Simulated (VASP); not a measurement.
**SnTe: single point with PBE+D3(BJ)**

Crystal: SnTe.

```xyz
2
Lattice="4.2946 0.0000 0.0000 0.0000 4.2946 0.0000 0.0000 0.0000 3.0363" Properties=species:S:1:pos:R:3 pbc="T T T"
Sn    0.0000    0.0000    0.0000
Te    2.1473    2.1473    1.5182
```

This cell differs from its parent crystal: ratio of the length along z to the lengths across it x 0.707, volume and fractional coordinates fixed.

```yaml
Program: VASP 6.6.1
Task: single point
Functional: PBE
Dispersion: D3(BJ)
Potentials_or_basis: VASP PAW PBE potentials, release 64 (Sn_d, Te)
Cutoff: 500 eV
k_mesh: 18 × 18 × 18
Occupations: gaussian, width 0.15 eV
Spin: no spin polarisation
```

* Pressure: 2.4 GPa
* Band gap on the k mesh: zero (bands 10 and 11 overlap by 5.88 eV)
* Dispersion energy per atom: -0.445 eV

Stress tensor (GPa, compression positive):
```
-1.07  0.00  0.00
 0.00 -1.07  0.00
 0.00  0.00  9.36
```

Levels at points of the mesh, in eV from the Fermi level:
```csv
k point,band 8,band 9,band 10,band 11,band 12,band 13
"(0.00, 0.00, 0.00)",-3.92,-3.92,1.90,2.44,3.32,3.32
"(0.50, 0.00, 0.00)",-2.60,-1.40,-0.90,-0.43,3.11,6.83
"(0.50, 0.50, 0.00)",-6.02,-6.02,3.33,4.79,4.79,7.56
"(0.00, 0.00, 0.50)",-2.56,-2.22,-0.85,-0.85,1.52,1.52
"(0.50, 0.00, 0.50)",-5.55,-4.90,-0.52,1.35,2.31,2.58
"(0.50, 0.50, 0.50)",-4.81,-3.07,-2.51,-2.51,-0.92,-0.92
```

It took 6 min on 1 thread of Oxide Virtual Turin-like Processor (shared host), peak memory 0.56 GiB.

Caveat: the stress differs along the axes, from -1 to 9 GPa; spin-orbit coupling is left out, which moves the levels of the heavy elements.
